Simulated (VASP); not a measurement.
# Mg (P6/mmm) in VASP: single point with LDA

Aim: the single point of Mg with LDA.

Everything below comes from runs of VASP 6.6.1. Logs are shortened: lines on timing, memory, paths and dates and some standing lists are left out, and cuts for length are marked.

### Step 1. The cell of the first run

The structure is hexagonal, space group P6/mmm (No. 191). Conventional cell: a = 3.050 Å, b = 3.050 Å, c = 3.045 Å, α = 90.00°, β = 90.00°, γ = 120.00°. Mg (site symmetry 6/mmm) has 8 Mg at 3.04 to 3.05 Å within 4.0 Å.

This isn't the form of Mg at room conditions, which is hcp.

### Step 2. Single point, LDA

The input, INCAR:

```
ALGO     = Normal         # electronic algorithm
EDIFF    = 1E-6           # SCF threshold, eV
ENCUT    = 600            # plane-wave cutoff, eV
GGA_COMPAT= False        
ISIF     = 2              # what is computed and relaxed
ISMEAR   = 1              # smearing method
ISYM     = 0            
LASPH    = True           # aspherical terms in the spheres
LCHARG   = False          # write CHGCAR
LREAL    = False          # projectors in reciprocal space
LWAVE    = False          # write WAVECAR
NBANDS   = 7              # bands
NELM     = 120            # most SCF steps
PREC     = Accurate       # precision mode
SIGMA    = 0.1            # smearing width, eV
```

The input, KPOINTS:

```
Automatic mesh
0
Gamma
  9 9 8
  0.5 0.5 0.5
```

The input, POSCAR:

```
Mg
1.0
    3.0503000000      0.0000000000      0.0000000000
   -1.5251500000      2.6416372892      0.0000000000
    0.0000000000      0.0000000000      3.0448380000
Mg
1
Direct
    0.0000000000      0.0000000000      0.0000000000
```

Potentials or basis: VASP PAW LDA potentials, release 64 (Mg).

The run is started by

```bash
$ cat potpaw_LDA.64/Mg/POTCAR > POTCAR
$ mpirun -np 1 vasp_std > vasp.out
```

OUTCAR:

```text
EDIFF = 1E-6
   ENCUT = 600
   ISIF = 2
   ISMEAR = 1
   ISYM = 0
   LASPH = True
   LREAL = False
   NELM = 120
   PREC = Accurate

 ion  position               nearest neighbor table
   1  0.000  0.000  0.000-

IMPORTANT INFORMATION: All symmetrisations will be switched off!
NOSYMM: (Re-)initialisation of all symmetry stuff for point group C_1.

----------------------------------------------------------------------------------------

                                     Primitive cell

  volume of cell :      24.5347

  direct lattice vectors                    reciprocal lattice vectors
     3.050300000  0.000000000  0.000000000     0.327836606  0.189276553  0.000000000
    -1.525150000  2.641637289  0.000000000     0.000000000  0.378553106  0.000000000
     0.000000000  0.000000000  3.044838000     0.000000000  0.000000000  0.328424698

  length of vectors
     3.050300000  3.050300000  3.044838000     0.378553106  0.378553106  0.328424698

  position of ions in fractional coordinates (direct lattice)
     0.000000000  0.000000000  0.000000000

  ion indices of the primitive-cell ions
   primitive index   ion index
                 1           1

----------------------------------------------------------------------------------------

 KPOINTS: Automatic mesh

Automatic generation of k-mesh.
 Grid dimensions read from file:
 generate k-points for:    9    9    8

 Generating k-lattice:

  Cartesian coordinates                     Fractional coordinates (reciprocal lattice)
     0.036426290  0.021030728  0.000000000     0.111111111  0.000000000  0.000000000
     0.000000000  0.042061456  0.000000000     0.000000000  0.111111111  0.000000000
     0.000000000  0.000000000  0.041053087     0.000000000  0.000000000  0.125000000

  Length of vectors
     0.042061456  0.042061456  0.041053087

  Shift w.r.t. Gamma in fractional coordinates (k-lattice)
     0.500000000  0.500000000  0.500000000

 Subroutine IBZKPT returns following result:
 ===========================================

 Found    972 irreducible k-points:

 Following reciprocal coordinates:
            Coordinates               Weight
  0.055556  0.055556  0.062500      2.000000
 -0.055556  0.111111  0.062500      2.000000
 -0.111111  0.055556  0.062500      2.000000
 -0.055556 -0.055556  0.062500      2.000000
  0.055556 -0.111111  0.062500      2.000000
  0.111111 -0.055556  0.062500      2.000000
[... 16 lines left out ...]
  0.055556 -0.333333  0.062500      2.000000
  0.333333 -0.277778  0.062500      2.000000
 [... further k-points ...]
   k-points           NKPTS =    972   k-points in BZ     NKDIM =    972   number of bands    NBANDS=      7
[... 22 lines left out ...]
   NFREE  =      0    steps in history (QN), initial steepest desc. (CG)
   ISIF   =      2    stress and relaxation
   ISYM   =      0    0-nonsym 1-usesym 2-fastsym
   POTIM  = 0.5000    time-step for ionic-motion
   TEBEG  =    0.0;   TEEND  =   0.0 temperature during run
   PSTRESS=    0.0 pullay stress
   NELECT =       2.0000    total number of electrons
   NUPDOWN=      -1.0000    fix difference up-down
   EMIN   =  10.00;   EMAX   =-10.00  energy-range for DOS
   EFERMI =   0.00;   METHOD = LEGACY
   ISMEAR =     1;   SIGMA  =   0.10  broadening in eV -4-tet -1-fermi 0-gaus
   EFERMI_NEDOS =   21; number of points for ismear=-14 and -15
   IALGO  =     38    algorithm
   IMIX   =      4    mixing-type and parameters
     AMIX     =   0.40;   BMIX     =  1.00
     AMIX_MAG =   1.60;   BMIX_MAG =  1.00
  volume/ion in A,a.u.               =      24.53       165.57
  Fermi-wavevector in a.u.,A,eV,Ry     =   0.709836  1.341396  6.855534  0.503868
  Thomas-Fermi vector in A             =   1.796524
   LORBIT       =      0    0 simple, 1 ext, 2 COOP (PROOUT), +10 PAW based schemes
   GGA     = CA    functional components
   LHFCALC =     F    Hartree Fock is set to
   AEXX    =    0.0000 exact exchange contribution
   IVDW    =     0    specifies the selected vdW correction
   LEPSILON=     F    determine dielectric tensor
   LRPA    =     F    only Hartree local field effects (RPA)
 non-spin polarized calculation
 Methfessel and Paxton  Order N= 1 SIGMA  =   0.10
  energy-cutoff  :      600.00
  volume of cell :       24.53
 maximum number of plane-waves:       837
   NGX = 13   NGY = 13   NGZ = 13

 number of electron       2.0000000 magnetization

 Free energy of the ion-electron system (eV)
  ---------------------------------------------------
  ext. energy  EPLUGINS =         0.00000000
  ---------------------------------------------------
  free energy    TOTEN  =        -1.57213156 eV

  energy without entropy =       -1.57193575  energy(sigma->0) =       -1.57206629

 E-fermi :   2.0633     XC(G=0):  -8.4413

 val. band max:        2.0342025190   @ k =  -0.3889  -0.1667   0.3125
 cond. band min:       2.0752575718   @ k =   0.4444  -0.3889   0.4375
 fundamental gap:      0.0410550528
 Fermi energy:         2.0632807054

 k-point     1 :       0.0556    0.0556    0.0625
  band No.  band energies     occupation
      1      -4.2664      2.00000
      2       8.8435      0.00000
      3      11.9604      0.00000
      4      12.3343      0.00000
      5      13.5177      0.00000
      6      16.1304      0.00000
      7      16.4699      0.00000
[... 221 lines left out ...]
 k-point    24 :       0.3333   -0.2778    0.0625
  band No.  band energies     occupation
      1      -2.4232      2.00000
      2       5.4832      0.00000
      3       9.4683      0.00000
      4      11.2390      0.00000
      5      13.0269      0.00000
      6      15.8116      0.00000
      7      18.7343      0.00000

 [... further k-points ...]

------------------------ aborting loop because EDIFF is reached ----------------------------------------

  FORCE on cell =-STRESS in cart. coord.  units (eV):
  Direction    XX          YY          ZZ          XY          YZ          ZX
  --------------------------------------------------------------------------------------
  -------------------------------------------------------------------------------------
  Total       -0.1250927     -0.1250924     -0.1583661      0.0000001     -0.0000000      0.0000000
  in kB       -8.1688787     -8.1688642    -10.3417240      0.0000038     -0.0000021      0.0000026
  external PRESSURE =      -8.8931556 kB  Pullay stress =       0.0000000 kB

 VOLUME and BASIS-vectors are now :
 -----------------------------------------------------------------------------
  energy-cutoff  :      600.00
  volume of cell :       24.53
      direct lattice vectors                 reciprocal lattice vectors
     3.050300000  0.000000000  0.000000000     0.327836606  0.189276553  0.000000000
    -1.525150000  2.641637289  0.000000000     0.000000000  0.378553106  0.000000000
     0.000000000  0.000000000  3.044838000     0.000000000  0.000000000  0.328424698

 POSITION                                       TOTAL-FORCE (eV/Angst)
 -----------------------------------------------------------------------------------
      0.00000      0.00000      0.00000        -0.000000     -0.000000      0.000000
 -----------------------------------------------------------------------------------
    total drift:                               -0.000000     -0.000000      0.000000

  FREE ENERGIE OF THE ION-ELECTRON SYSTEM (eV)
  ---------------------------------------------------
  free  energy   TOTEN  =        -1.5721315642 eV

  energy  without entropy=       -1.5719357536  energy(sigma->0) =       -1.57206629
```

stdout:

```text
POSCAR found type information on POSCAR Mg
 POSCAR found :  1 types and       1 ions
 scaLAPACK will be used
 LDA part: xc-table for (Slater(with rela. corr.)+CA(PZ))
 , standard interpolation
 POSCAR, INCAR and KPOINTS ok, starting setup
 FFT: planning ... GRIDC
 FFT: planning ... GRID_SOFT
 FFT: planning ... GRID
 WAVECAR not read
 entering main loop
```

Run time: 42 s. Hardware: 1 thread of Intel Xeon (Emerald Rapids), shared host; peak memory 0.31 GiB.

Results:

```yaml
Free_energy: -1.5721 eV
Pressure: -0.9 GPa
Band_gap_on_the_k_mesh: zero (bands 1 and 2 overlap by 3.43 eV)
```

The gap in the log of VASP goes by the Fermi energy; the results here count the filled bands.